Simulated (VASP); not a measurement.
# ZrB2 (P6/mmm) in VASP: relaxation of shape and atoms at fixed volume with PBE

Aim: the relaxation of shape and atoms at fixed volume of ZrB2 with PBE.

All numbers are computed with VASP 6.6.1; they aren't measurements. Logs are shortened: lines on timing, memory, paths and dates and some standing lists are left out, and cuts for length are marked.

## (1) The cell of the first run

Symmetry: P6/mmm, No. 191, hexagonal system. The conventional cell has a = 3.269 Å, b = 3.269 Å, c = 3.667 Å, α = 90.00°, β = 90.00°, γ = 120.00°. Zr (site symmetry 6/mmm) has 12 B at 2.63 Å and 6 Zr at 3.27 Å within 3.5 Å. Within 2.5 Å of B (site symmetry -6m2) lie 3 B at 1.89 Å.

## (2) Relaxation of shape and atoms at fixed volume, PBE (11.31 Å³/atom)

The input, INCAR:

```
SYSTEM = ZrB2
  PREC = Accurate
  ENCUT = 600
  EDIFF = 1E-6
  ISMEAR = 0
  SIGMA = 0.1
  LREAL = .False.
  LASPH = .True.
  NELM = 100
  ALGO = Normal
  ISIF = 4
  LWAVE = .False.
  LCHARG = .False.
  GGA = PE
  IBRION = 2
  NSW = 50
  EDIFFG = -0.01
```

The input, KPOINTS:

```
Automatic mesh
0
Gamma
  15 15 12
  0 0 0
```

The input, POSCAR:

```
ZrB2
1.0
    3.2687026204      0.0000000000      0.0000000000
   -1.6343513102      2.8307795067      0.0000000000
    0.0000000000      0.0000000000      3.6674554834
Zr B
1 2
Direct
    0.0000000000      0.0000000000      0.0000000000
    0.3333333333      0.6666666667      0.5000000000
    0.6666666667      0.3333333333      0.5000000000
```

Potentials or basis: VASP PAW PBE potentials, release 64 (Zr_sv, B).

Started as:

```sh
$ cat potpaw_PBE.64/Zr_sv/POTCAR potpaw_PBE.64/B/POTCAR > POTCAR
$ mpirun -np 1 vasp_std > vasp.out
```

OUTCAR:

```text
SYSTEM = ZrB2
   PREC = Accurate
   ENCUT = 600
   EDIFF = 1E-6
   ISMEAR = 0
   LREAL = .False.
   LASPH = .True.
   NELM = 100
   ISIF = 4
   GGA = PE
   IBRION = 2
   NSW = 50
   EDIFFG = -0.01

 ion  position               nearest neighbor table
   1  0.000  0.000  0.000-   2 2.63   3 2.63   2 2.63   3 2.63   3 2.63   3 2.63   2 2.63   2 2.63
                             3 2.63   3 2.63   2 2.63   2 2.63
   2  0.333  0.667  0.500-   3 1.89   3 1.89   3 1.89   1 2.63   1 2.63   1 2.63   1 2.63   1 2.63
                             1 2.63
   3  0.667  0.333  0.500-   2 1.89   2 1.89   2 1.89   1 2.63   1 2.63   1 2.63   1 2.63   1 2.63
                             1 2.63

  LATTYP: Found a hexagonal cell.
 ALAT       =     3.2687026204
 C/A-ratio  =     1.1219911718

  Lattice vectors:

 A1 = (   3.2687026204,   0.0000000000,   0.0000000000)
 A2 = (  -1.6343513102,   2.8307795067,   0.0000000000)
 A3 = (   0.0000000000,   0.0000000000,   3.6674554834)

Analysis of symmetry for initial positions (statically):
=====================================================================
 Subroutine PRICEL returns:
 Original cell was already a primitive cell.

 Routine SETGRP: Setting up the symmetry group for a
 hexagonal supercell.

 Subroutine GETGRP returns: Found 24 space group operations
 (whereof 24 operations were pure point group operations)
 out of a pool of 24 trial point group operations.

The static configuration has the point symmetry D_6h.

Analysis of symmetry for dynamics (positions and initial velocities):
=====================================================================
 Subroutine PRICEL returns:
 Original cell was already a primitive cell.

 Routine SETGRP: Setting up the symmetry group for a
 hexagonal supercell.

 Subroutine GETGRP returns: Found 24 space group operations
 (whereof 24 operations were pure point group operations)
 out of a pool of 24 trial point group operations.

The dynamic configuration has the point symmetry D_6h.

 Subroutine INISYM returns: Found 24 space group operations
 (whereof 24 operations are pure point group operations),
 and found     1 'primitive' translations

----------------------------------------------------------------------------------------

                                     Primitive cell

  volume of cell :      33.9349

  direct lattice vectors                    reciprocal lattice vectors
     3.268702620  0.000000000  0.000000000     0.305931777  0.176629794  0.000000000
    -1.634351310  2.830779507  0.000000000     0.000000000  0.353259587  0.000000000
     0.000000000  0.000000000  3.667455483     0.000000000  0.000000000  0.272668613

  length of vectors
     3.268702620  3.268702620  3.667455483     0.353259587  0.353259587  0.272668613

  position of ions in fractional coordinates (direct lattice)
     0.000000000  0.000000000  0.000000000
     0.333333333  0.666666667  0.500000000
     0.666666667  0.333333333  0.500000000

  ion indices of the primitive-cell ions
   primitive index   ion index
                 1           1
                 2           2
                 3           3

----------------------------------------------------------------------------------------

 KPOINTS: Automatic mesh

Automatic generation of k-mesh.
 Grid dimensions read from file:
 generate k-points for:   15   15   12

 Generating k-lattice:

  Cartesian coordinates                     Fractional coordinates (reciprocal lattice)
     0.020395452  0.011775320  0.000000000     0.066666667  0.000000000  0.000000000
     0.000000000  0.023550639  0.000000000     0.000000000  0.066666667  0.000000000
     0.000000000  0.000000000  0.022722384     0.000000000  0.000000000  0.083333333

  Length of vectors
     0.023550639  0.023550639  0.022722384
[... 66 lines left out ...]
   NUPDOWN=      -1.0000    fix difference up-down
   EMIN   =  10.00;   EMAX   =-10.00  energy-range for DOS
   EFERMI =   0.00;   METHOD = LEGACY
   ISMEAR =     0;   SIGMA  =   0.10  broadening in eV -4-tet -1-fermi 0-gaus
   EFERMI_NEDOS =   21; number of points for ismear=-14 and -15
   IALGO  =     38    algorithm
   IMIX   =      4    mixing-type and parameters
     AMIX     =   0.40;   BMIX     =  1.00
     AMIX_MAG =   1.60;   BMIX_MAG =  1.00
  volume/ion in A,a.u.               =      11.31        76.33
  Fermi-wavevector in a.u.,A,eV,Ry     =   1.325207  2.504277 23.894175  1.756172
  Thomas-Fermi vector in A             =   2.454684
   LORBIT       =      0    0 simple, 1 ext, 2 COOP (PROOUT), +10 PAW based schemes
   GGA     = PE    functional components
   LHFCALC =     F    Hartree Fock is set to
   AEXX    =    0.0000 exact exchange contribution
   IVDW    =     0    specifies the selected vdW correction
   LEPSILON=     F    determine dielectric tensor
   LRPA    =     F    only Hartree local field effects (RPA)
 conjugate gradient relaxation of ions
 non-spin polarized calculation
 Gauss-broadening in eV      SIGMA  =   0.10
  energy-cutoff  :      600.00
  volume of cell :       33.93
 maximum number of plane-waves:      1161
 NGX is ok and might be reduce to    28

--------------------------------------- Ionic step        1  -------------------------------------------

 number of electron      18.0000000 magnetization

 Free energy of the ion-electron system (eV)
  ---------------------------------------------------
  ext. energy  EPLUGINS =         0.00000000
  ---------------------------------------------------
  free energy    TOTEN  =       -24.78892302 eV

  energy without entropy =      -24.78771369  energy(sigma->0) =      -24.78831835

------------------------ aborting loop because EDIFF is reached ----------------------------------------

  FORCE on cell =-STRESS in cart. coord.  units (eV):
  Direction    XX          YY          ZZ          XY          YZ          ZX
  --------------------------------------------------------------------------------------
  -------------------------------------------------------------------------------------
  Total       -4.0343015     -4.0343015     -3.8344633      0.0000000     -0.0000000     -0.0000000
  in kB     -190.4726517   -190.4726517   -181.0376310      0.0000000     -0.0000000     -0.0000000
  external PRESSURE =    -187.3276448 kB  Pullay stress =       0.0000000 kB

 VOLUME and BASIS-vectors are now :
 -----------------------------------------------------------------------------
  energy-cutoff  :      600.00
  volume of cell :       33.93
      direct lattice vectors                 reciprocal lattice vectors
     3.268702620  0.000000000  0.000000000     0.305931777  0.176629794  0.000000000
    -1.634351310  2.830779507  0.000000000     0.000000000  0.353259587  0.000000000
     0.000000000  0.000000000  3.667455483     0.000000000  0.000000000  0.272668613

 POSITION                                       TOTAL-FORCE (eV/Angst)
 -----------------------------------------------------------------------------------
      0.00000      0.00000      0.00000         0.000000      0.000000      0.000000
     -0.00000      1.88719      1.83373         0.000000     -0.000000      0.000000
      1.63435      0.94359      1.83373        -0.000000      0.000000     -0.000000
 -----------------------------------------------------------------------------------
    total drift:                               -0.000000      0.000000      0.000000

  FREE ENERGIE OF THE ION-ELECTRON SYSTEM (eV)
  ---------------------------------------------------
  free  energy   TOTEN  =       -24.7889230208 eV

  energy  without entropy=      -24.7877136879  energy(sigma->0) =      -24.78831835

--------------------------------------- Ionic step        2  -------------------------------------------

 number of electron      18.0000000 magnetization

 Free energy of the ion-electron system (eV)
  ---------------------------------------------------
  ext. energy  EPLUGINS =         0.00000000
  ---------------------------------------------------
  free energy    TOTEN  =       -24.78914877 eV

  energy without entropy =      -24.78795258  energy(sigma->0) =      -24.78855067

 E-fermi :   9.4525     XC(G=0): -11.9856

 val. band max:        9.4382142434   @ k =   0.0000   0.0000   0.2500
 cond. band min:       9.4688259725   @ k =   0.0667   0.0667   0.4167
 fundamental gap:      0.0306117291
 Fermi energy:         9.4525483302

 k-point     1 :       0.0000    0.0000    0.0000
  band No.  band energies     occupation
      1     -39.5140      2.00000
      2     -17.6496      2.00000
      3     -17.2073      2.00000
      4     -17.2073      2.00000
      5      -2.8004      2.00000
      6       7.0220      2.00000
      7       7.0576      2.00000
      8       7.0835      2.00000
      9       7.0835      2.00000
     10      12.4355      0.00000
     11      12.4355      0.00000
     12      13.0877      0.00000
     13      13.0877      0.00000
[... 354 lines left out ...]
  band No.  band energies     occupation
      1     -39.4295      2.00000
      2     -17.8096      2.00000
      3     -17.5186      2.00000
      4     -17.5176      2.00000
      5       1.3200      2.00000
      6       1.4694      2.00000
      7       4.2013      2.00000
      8       6.3330      2.00000
      9       8.5205      2.00000
     10       9.2604      1.99341
     11      11.8938      0.00000
     12      13.1704      0.00000
     13      15.1776      0.00000

 [... further k-points ...]
[... 5 lines left out ...]
  --------------------------------------------------------------------------------------
  -------------------------------------------------------------------------------------
  Total       -3.9611582     -3.9611582     -3.9490957      0.0000000      0.0000000      0.0000000
  in kB     -187.0193149   -187.0193149   -186.4498054      0.0000000      0.0000000      0.0000000
  external PRESSURE =    -186.8294784 kB  Pullay stress =       0.0000000 kB

 VOLUME and BASIS-vectors are now :
 -----------------------------------------------------------------------------
  energy-cutoff  :      600.00
  volume of cell :       33.93
      direct lattice vectors                 reciprocal lattice vectors
     3.265204957  0.000000000 -0.000000000     0.306259489  0.176818998  0.000000000
    -1.632602478  2.827750441 -0.000000000     0.000000000  0.353637996  0.000000000
     0.000000000 -0.000000000  3.675316795     0.000000000  0.000000000  0.272085389

 POSITION                                       TOTAL-FORCE (eV/Angst)
 -----------------------------------------------------------------------------------
      0.00000      0.00000      0.00000        -0.000000      0.000000      0.000000
     -0.00000      1.88517      1.83766        -0.000000     -0.000000     -0.000000
      1.63260      0.94258      1.83766         0.000000      0.000000      0.000000
 -----------------------------------------------------------------------------------
    total drift:                               -0.000000      0.000000      0.000000

  FREE ENERGIE OF THE ION-ELECTRON SYSTEM (eV)
  ---------------------------------------------------
  free  energy   TOTEN  =       -24.7891487692 eV

  energy  without entropy=      -24.7879525786  energy(sigma->0) =      -24.78855067

 reached required accuracy - stopping structural energy minimisation
```

Run time: 50 s. Hardware: 1 thread of AMD EPYC 9R45 (Zen 5), shared host; peak memory 0.22 GiB.

Results:

- Free energy: -24.7891 eV
- Energy gained by relaxing: 0.1 meV/atom
- Ionic steps: 2
- Pressure after relaxing: -18.7 GPa
- Band gap on the k mesh: zero (bands 9 and 10 overlap by 0.89 eV)

The path:
| step | energy change (eV) | largest force (eV/Å) | pressure (GPa) | volume (Å³) |
| --- | --- | --- | --- | --- |
| 1 | 0.0000 | 0.0000 | -18.73 | 33.93 |
| 2 | -0.0002 | 0.0000 | -18.68 | 33.93 |

Final structure:
```xyz
3
Lattice="3.2652 0.0000 0.0000 -1.6326 2.8278 0.0000 0.0000 0.0000 3.6753" Properties=species:S:1:pos:R:3 pbc="T T T"
Zr    0.0000    0.0000    0.0000
B     0.0000    1.8852    1.8377
B     1.6326    0.9426    1.8377
```

The gap in the log of VASP goes by the Fermi energy; the results here count the filled bands.